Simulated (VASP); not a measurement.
# TiAu (Pmma) in VASP: single point with LDA

Aim: the single point of TiAu with LDA.

Everything below comes from runs of VASP 6.6.1. Logs are shortened: lines on timing, memory, paths and dates and some standing lists are left out, and cuts for length are marked.

## 1. The cell of the first run

Symmetry: Pmma, No. 51, orthorhombic system. The conventional cell has a = 4.586 Å, b = 2.794 Å, c = 4.912 Å, α = 90.00°, β = 90.00°, γ = 90.00°. Within 3.7 Å of Ti (site symmetry mm2) lie 8 Au at 2.77 to 2.84 Å and 4 Ti at 2.79 to 2.91 Å. Within 3.7 Å of Au (site symmetry mm2) lie 8 Ti at 2.77 to 2.84 Å and 4 Au at 2.79 to 2.88 Å.

## 2. Single point, LDA, collinear spin

INCAR reads:

```
SYSTEM = TiAu
  ALGO = Normal
  EDIFF = 1E-6
  ENCUT = 500
  GGA_COMPAT = .FALSE.
  ISIF = 2
  ISMEAR = 0
  ISPIN = 2
  KPAR = 4
  LASPH = .TRUE.
  LCHARG = .FALSE.
  LMAXMIX = 4
  LORBIT = 11
  LREAL = .FALSE.
  LWAVE = .FALSE.
  MAGMOM = 1 1 1 1 0 0 0 0
  NBANDS = 60
  NELM = 200
  PREC = Accurate
  SIGMA = 0.05
```

KPOINTS reads:

```
k-points
0
G
  8 6 6
  0 0 0
```

POSCAR reads:

```
TiAu
1.0
   -4.5857700708      0.0000000000      0.0000000000
    0.0000000000      0.0000000000     -4.9123241921
    0.0000000000     -5.5873269434      0.0000000000
Ti Au
4 4
Direct
   -0.2500000000     -0.8173023415      0.0000000000
   -0.7500000000     -0.1826976585      0.0000000000
   -0.2500000000     -0.8173023415      0.5000000000
   -0.7500000000     -0.1826976585      0.5000000000
   -0.2500000000     -0.3218130339     -0.2500000000
   -0.7500000000     -0.6781869661     -0.2500000000
   -0.2500000000     -0.3218130339      0.2500000000
   -0.7500000000     -0.6781869661      0.2500000000
```

Potentials or basis: VASP PAW LDA potentials, release 64 (Ti_sv, Au).

Launch:

```
$ cat potpaw_LDA.64/Ti_sv/POTCAR potpaw_LDA.64/Au/POTCAR > POTCAR
$ mpirun -np 4 vasp_std > vasp.out
```

OUTCAR:

```text
SYSTEM = TiAu
   EDIFF = 1E-6
   ENCUT = 500
   ISIF = 2
   ISMEAR = 0
   ISPIN = 2
   LASPH = .TRUE.
   LORBIT = 11
   LREAL = .FALSE.
   NELM = 200
   PREC = Accurate

 ion  position               nearest neighbor table
   1  0.750  0.183  0.000-   6 2.77   8 2.77   6 2.77   8 2.77   3 2.79   3 2.79   5 2.81   7 2.81
                             5 2.84   7 2.84   2 2.91   2 2.91
   2  0.250  0.817  0.000-   5 2.77   7 2.77   5 2.77   7 2.77   4 2.79   4 2.79   8 2.81   6 2.81
                             6 2.84   8 2.84   1 2.91   1 2.91
   3  0.750  0.183  0.500-   6 2.77   8 2.77   6 2.77   8 2.77   1 2.79   1 2.79   5 2.81   7 2.81
                             5 2.84   7 2.84   4 2.91   4 2.91
   4  0.250  0.817  0.500-   5 2.77   7 2.77   5 2.77   7 2.77   2 2.79   2 2.79   8 2.81   6 2.81
                             6 2.84   8 2.84   3 2.91   3 2.91
   5  0.750  0.678  0.750-   2 2.77   4 2.77   2 2.77   4 2.77   7 2.79   7 2.79   3 2.81   1 2.81
                             1 2.84   3 2.84   6 2.88   6 2.88
   6  0.250  0.322  0.750-   1 2.77   3 2.77   1 2.77   3 2.77   8 2.79   8 2.79   2 2.81   4 2.81
                             2 2.84   4 2.84   5 2.88   5 2.88
   7  0.750  0.678  0.250-   2 2.77   4 2.77   2 2.77   4 2.77   5 2.79   5 2.79   3 2.81   1 2.81
                             1 2.84   3 2.84   8 2.88   8 2.88
   8  0.250  0.322  0.250-   1 2.77   3 2.77   1 2.77   3 2.77   6 2.79   6 2.79   2 2.81   4 2.81
                             2 2.84   4 2.84   7 2.88   7 2.88
[... 8 lines left out ...]
 A1 = (  -4.5857700708,   0.0000000000,   0.0000000000)
 A2 = (   0.0000000000,   0.0000000000,  -4.9123241921)
 A3 = (   0.0000000000,  -5.5873269434,   0.0000000000)

Analysis of symmetry for initial positions (statically):
=====================================================================
 Subroutine PRICEL returns following result:

  LATTYP: Found a simple orthorhombic cell.
 ALAT       =     2.7936634717
 B/A-ratio  =     1.6414897919
 C/A-ratio  =     1.7583807935
[... 12 lines left out ...]
 Subroutine GETGRP returns: Found  8 space group operations
 (whereof  4 operations were pure point group operations)
 out of a pool of  8 trial point group operations.

The static configuration has the point symmetry C_2h.
 The point group associated with its full space group is D_2h.

Analysis of symmetry for dynamics (positions and initial velocities):
=====================================================================
 Subroutine PRICEL returns following result:

  LATTYP: Found a simple orthorhombic cell.
 ALAT       =     2.7936634717
 B/A-ratio  =     1.6414897919
 C/A-ratio  =     1.7583807935
[... 12 lines left out ...]
 Subroutine GETGRP returns: Found  8 space group operations
 (whereof  4 operations were pure point group operations)
 out of a pool of  8 trial point group operations.

The dynamic configuration has the point symmetry C_2h.
 The point group associated with its full space group is D_2h.

Analysis of structural, dynamic, and magnetic symmetry:
=====================================================================
 Subroutine PRICEL returns following result:

  LATTYP: Found a simple orthorhombic cell.
 ALAT       =     2.7936634717
 B/A-ratio  =     1.6414897919
 C/A-ratio  =     1.7583807935
[... 12 lines left out ...]
 Subroutine GETGRP returns: Found  8 space group operations
 (whereof  4 operations were pure point group operations)
 out of a pool of  8 trial point group operations.

The overall configuration has the point symmetry C_2h.
 The point group associated with its full space group is D_2h.

 Subroutine INISYM returns: Found  8 space group operations
 (whereof  4 operations are pure point group operations),
 and found     2 'primitive' translations

----------------------------------------------------------------------------------------

                                     Primitive cell

  volume of cell :      62.9323

  direct lattice vectors                    reciprocal lattice vectors
     0.000000000 -2.793663472  0.000000000     0.000000000 -0.357952921  0.000000000
    -4.585770071  0.000000000  0.000000000    -0.218065883  0.000000000  0.000000000
     0.000000000  0.000000000 -4.912324192     0.000000000  0.000000000 -0.203569626

  length of vectors
     2.793663472  4.585770071  4.912324192     0.357952921  0.218065883  0.203569626

  position of ions in fractional coordinates (direct lattice)
     0.000000000  0.750000000  0.182697658
     0.000000000  0.250000000  0.817302342
     0.500000000  0.750000000  0.678186966
     0.500000000  0.250000000  0.321813034

  ion indices of the primitive-cell ions
   primitive index   ion index
                 1           1
                 2           2
                 3           5
                 4           6

----------------------------------------------------------------------------------------

 KPOINTS: k-points

Automatic generation of k-mesh.
 Grid dimensions read from file:
 generate k-points for:    8    6    6

 Generating k-lattice:

  Cartesian coordinates                     Fractional coordinates (reciprocal lattice)
    -0.027258235  0.000000000  0.000000000     0.125000000  0.000000000  0.000000000
     0.000000000  0.000000000 -0.033928271     0.000000000  0.166666667  0.000000000
     0.000000000 -0.029829410  0.000000000     0.000000000  0.000000000  0.166666667

  Length of vectors
     0.027258235  0.033928271  0.029829410

  Shift w.r.t. Gamma in fractional coordinates (k-lattice)
     0.000000000  0.000000000  0.000000000

 Subroutine IBZKPT returns following result:
 ===========================================

 Found     80 irreducible k-points:

 Following reciprocal coordinates:
            Coordinates               Weight
  0.000000  0.000000  0.000000      1.000000
  0.125000  0.000000  0.000000      2.000000
  0.250000  0.000000  0.000000      2.000000
  0.375000  0.000000  0.000000      2.000000
  0.500000  0.000000  0.000000      1.000000
  0.000000  0.166667  0.000000      2.000000
[... 16 lines left out ...]
  0.250000  0.000000  0.166667      4.000000
  0.375000  0.000000  0.166667      4.000000
 [... further k-points ...]
   k-points           NKPTS =     80   k-points in BZ     NKDIM =     80   number of bands    NBANDS=     60
   number of dos      NEDOS =    301   number of ions     NIONS =      8
   total plane-waves  NPLWV =  54432
   dimension x,y,z NGX =    36 NGY =   36 NGZ =   42
   dimension x,y,z NGXF=    72 NGYF=   72 NGZF=   84
   ions per type =               4   4
   NGX,Y,Z   is equivalent  to a cutoff of  13.05, 12.18, 12.50 a.u.
   NGXF,Y,Z  is equivalent  to a cutoff of  26.10, 24.37, 24.99 a.u.
 SYSTEM =  TiAu
   PREC   = accura    normal or accurate (medium, high low for compatibility)
   ISTART =      0    job   : 0-new  1-cont  2-samecut
   ICHARG =      2    charge: 1-file 2-atom 10-const
   ISPIN  =      2    spin polarized calculation?
   LNONCOLLINEAR =      F non collinear calculations
   LSORBIT =      F    spin-orbit coupling
   LASPH  =      T    aspherical Exc in radial PAW
   ENCUT  =  500.0 eV  36.75 Ry    6.06 a.u.   8.36  8.96 10.19*2*pi/ulx,y,z
   NELM   =    200;   NELMIN=  2; NELMDL= -5     # of ELM steps
   EDIFF  = 0.1E-05   stopping-criterion for ELM
   LREAL  =      F    real-space projection
   EDIFFG = 0.1E-04   stopping-criterion for IOM
   NSW    =      0    number of steps for IOM
   IBRION =     -1    ionic relax: 0-MD 1-quasi-New 2-CG
   NFREE  =      0    steps in history (QN), initial steepest desc. (CG)
   ISIF   =      2    stress and relaxation
   ISYM   =      2    0-nonsym 1-usesym 2-fastsym
   POTIM  = 0.5000    time-step for ionic-motion
   TEBEG  =    0.0;   TEEND  =   0.0 temperature during run
   PSTRESS=    0.0 pullay stress
   NELECT =      92.0000    total number of electrons
   NUPDOWN=      -1.0000    fix difference up-down
   EMIN   =  10.00;   EMAX   =-10.00  energy-range for DOS
   EFERMI =   0.00;   METHOD = LEGACY
   ISMEAR =     0;   SIGMA  =   0.05  broadening in eV -4-tet -1-fermi 0-gaus
   EFERMI_NEDOS =   21; number of points for ismear=-14 and -15
   IALGO  =     38    algorithm
   IMIX   =      4    mixing-type and parameters
     AMIX     =   0.40;   BMIX     =  1.00
     AMIX_MAG =   1.60;   BMIX_MAG =  1.00
  volume/ion in A,a.u.               =      15.73       106.17
  Fermi-wavevector in a.u.,A,eV,Ry     =   1.474698  2.786774 29.589040  2.174733
  Thomas-Fermi vector in A             =   2.589437
   LORBIT       =     11    0 simple, 1 ext, 2 COOP (PROOUT), +10 PAW based schemes
   GGA     = CA    functional components
   LHFCALC =     F    Hartree Fock is set to
   AEXX    =    0.0000 exact exchange contribution
   IVDW    =     0    specifies the selected vdW correction
   LEPSILON=     F    determine dielectric tensor
   LRPA    =     F    only Hartree local field effects (RPA)
 spin polarized calculation
 Gauss-broadening in eV      SIGMA  =   0.05
  energy-cutoff  :      500.00
  volume of cell :      125.86
 maximum number of plane-waves:      3228
 NGX is ok and might be reduce to    36

 number of electron      92.0000012 magnetization       1.5678390

 Free energy of the ion-electron system (eV)
  ---------------------------------------------------
  ext. energy  EPLUGINS =         0.00000000
  ---------------------------------------------------
  free energy    TOTEN  =       -55.50506579 eV

  energy without entropy =      -55.49567996  energy(sigma->0) =      -55.50037287

 E-fermi :  10.2924     XC(G=0): -12.8734

 val. band max:       10.2905592986   @ k =   0.0000   0.5000   0.3333
 cond. band min:      10.2954925854   @ k =   0.2500   0.0000   0.3333
 fundamental gap:      0.0049332868
 Fermi energy:        10.2923762875

 spin component 1

 k-point     1 :       0.0000    0.0000    0.0000
  band No.  band energies     occupation
      1     -46.1851      1.00000
      2     -46.1399      1.00000
      3     -46.1159      1.00000
      4     -46.0732      1.00000
      5     -22.9816      1.00000
      6     -22.9749      1.00000
[... 1453 lines left out ...]
     57      12.5276      0.00000
     58      12.5914      0.00000

 [... further k-points ...]

 spin component 2

 k-point     1 :       0.0000    0.0000    0.0000
  band No.  band energies     occupation
      1     -45.9242      1.00000
      2     -45.8793      1.00000
      3     -45.8546      1.00000
      4     -45.8122      1.00000
      5     -22.7743      1.00000
      6     -22.7181      1.00000
[... 1453 lines left out ...]
     57      12.7413      0.00000
     58      12.7782      0.00000

 [... further k-points ...]

 [bands above 58 left out]

------------------------ aborting loop because EDIFF is reached ----------------------------------------

  FORCE on cell =-STRESS in cart. coord.  units (eV):
  Direction    XX          YY          ZZ          XY          YZ          ZX
  --------------------------------------------------------------------------------------
  -------------------------------------------------------------------------------------
  Total        0.3583781      0.3142512      0.4120678      0.0000000      0.0000000     -0.0000000
  in kB        4.5619311      4.0002230      5.2453672      0.0000000      0.0000000     -0.0000000
  external PRESSURE =       4.6025071 kB  Pullay stress =       0.0000000 kB

 VOLUME and BASIS-vectors are now :
 -----------------------------------------------------------------------------
  energy-cutoff  :      500.00
  volume of cell :      125.86
      direct lattice vectors                 reciprocal lattice vectors
    -4.585770071  0.000000000  0.000000000    -0.218065883  0.000000000  0.000000000
     0.000000000  0.000000000 -4.912324192     0.000000000  0.000000000 -0.203569626
     0.000000000 -5.587326943  0.000000000     0.000000000 -0.178976461  0.000000000

 POSITION                                       TOTAL-FORCE (eV/Angst)
 -----------------------------------------------------------------------------------
     -3.43933      0.00000     -0.89747        -0.000000      0.000000      0.027659
     -1.14644      0.00000     -4.01485        -0.000000      0.000000     -0.027659
     -3.43933     -2.79366     -0.89747        -0.000000      0.000000      0.027659
     -1.14644     -2.79366     -4.01485        -0.000000     -0.000000     -0.027659
     -3.43933     -4.19050     -3.33147         0.000000     -0.000000      0.018251
     -1.14644     -4.19050     -1.58085        -0.000000      0.000000     -0.018251
     -3.43933     -1.39683     -3.33147         0.000000     -0.000000      0.018251
     -1.14644     -1.39683     -1.58085         0.000000     -0.000000     -0.018251
 -----------------------------------------------------------------------------------
    total drift:                               -0.000000     -0.000000     -0.000000

  FREE ENERGIE OF THE ION-ELECTRON SYSTEM (eV)
  ---------------------------------------------------
  free  energy   TOTEN  =       -55.5050657884 eV

  energy  without entropy=      -55.4956799551  energy(sigma->0) =      -55.50037287

 total charge

# of ion       s       p       d       tot
------------------------------------------
    1        2.201   6.128   1.948  10.278
    2        2.201   6.128   1.948  10.278
    3        2.201   6.128   1.948  10.278
    4        2.201   6.128   1.948  10.278
    5        0.729   0.575   8.578   9.882
    6        0.729   0.575   8.578   9.882
    7        0.729   0.575   8.578   9.882
    8        0.729   0.575   8.578   9.882
--------------------------------------------------
tot         11.721  26.812  42.105  80.637

 magnetization (x)

# of ion       s       p       d       tot
------------------------------------------
    1        0.003   0.007   0.292   0.302
    2        0.003   0.007   0.292   0.302
    3        0.003   0.007   0.292   0.302
    4        0.003   0.007   0.292   0.302
    5       -0.003   0.000   0.019   0.017
    6       -0.003   0.000   0.019   0.017
    7       -0.003   0.000   0.019   0.017
    8       -0.003   0.000   0.019   0.017
--------------------------------------------------
tot         -0.001   0.027   1.247   1.274
```

It took 4.5 min on 4 MPI ranks of Intel Xeon Platinum 8488C (Sapphire Rapids), shared host; peak memory 0.74 GiB.

Results:

* Free energy: -55.5051 eV
* Pressure: 0.5 GPa
* Largest force: 0.028 eV/Å
* Net moment: 1.57 μB per cell
* Site moments: Ti +0.30; Au +0.02 μB
* Valence electrons inside the program's atomic spheres: Ti 10.28; Au 9.88

Forces in eV/Å, atoms in the order of the input:
```
Ti   0.000  0.000  0.028
Ti   0.000  0.000 -0.028
Ti   0.000  0.000  0.028
Ti   0.000  0.000 -0.028
Au   0.000  0.000  0.018
Au   0.000  0.000 -0.018
Au   0.000  0.000  0.018
Au   0.000  0.000 -0.018
```

Levels at points of the mesh, in eV from the Fermi level:
Spin up:
| k point | band 45 | band 46 | band 47 | band 48 | band 49 | band 50 |
| --- | --- | --- | --- | --- | --- | --- |
| (0.00, 0.00, 0.00) | -0.59 | -0.37 | -0.33 | -0.23 | -0.18 | -0.12 |
| (0.50, 0.00, 0.00) | -0.77 | -0.77 | -0.10 | -0.10 | 0.25 | 0.25 |
| (0.00, 0.50, 0.00) | -0.76 | -0.62 | -0.53 | -0.40 | 0.02 | 0.17 |
| (0.50, 0.50, 0.00) | -0.03 | -0.03 | 0.10 | 0.10 | 0.46 | 0.46 |
| (0.00, 0.00, 0.50) | -0.15 | -0.15 | 0.31 | 0.31 | 0.94 | 0.94 |
| (0.50, 0.00, 0.50) | 0.32 | 0.32 | 0.32 | 0.32 | 0.52 | 0.52 |
| (0.00, 0.50, 0.50) | 0.15 | 0.15 | 0.25 | 0.25 | 0.77 | 0.77 |
| (0.50, 0.50, 0.50) | 0.29 | 0.29 | 0.29 | 0.29 | 1.26 | 1.26 |
Spin down:
| k point | band 41 | band 42 | band 43 | band 44 | band 45 | band 46 | band 47 | band 48 |
| --- | --- | --- | --- | --- | --- | --- | --- | --- |
| (0.00, 0.00, 0.00) | -1.48 | -1.46 | -1.06 | -0.56 | -0.33 | -0.30 | -0.14 | -0.05 |
| (0.50, 0.00, 0.00) | -1.23 | -1.23 | -0.71 | -0.71 | -0.70 | -0.70 | 0.07 | 0.07 |
| (0.00, 0.50, 0.00) | -0.81 | -0.73 | -0.68 | -0.62 | -0.56 | -0.40 | -0.39 | -0.05 |
| (0.50, 0.50, 0.00) | -1.02 | -1.02 | -0.65 | -0.65 | 0.07 | 0.07 | 0.19 | 0.19 |
| (0.00, 0.00, 0.50) | -1.29 | -1.29 | -1.28 | -1.28 | 0.22 | 0.22 | 0.54 | 0.54 |
| (0.50, 0.00, 0.50) | -0.63 | -0.63 | -0.63 | -0.63 | 0.58 | 0.58 | 0.58 | 0.58 |
| (0.00, 0.50, 0.50) | -0.21 | -0.21 | 0.18 | 0.18 | 0.30 | 0.30 | 0.49 | 0.49 |
| (0.50, 0.50, 0.50) | -1.73 | -1.73 | -1.73 | -1.73 | 0.59 | 0.59 | 0.59 | 0.59 |

Caveat: a moment this small can come from the mesh or the smearing; spin-orbit coupling is left out, which moves the levels of the heavy elements.
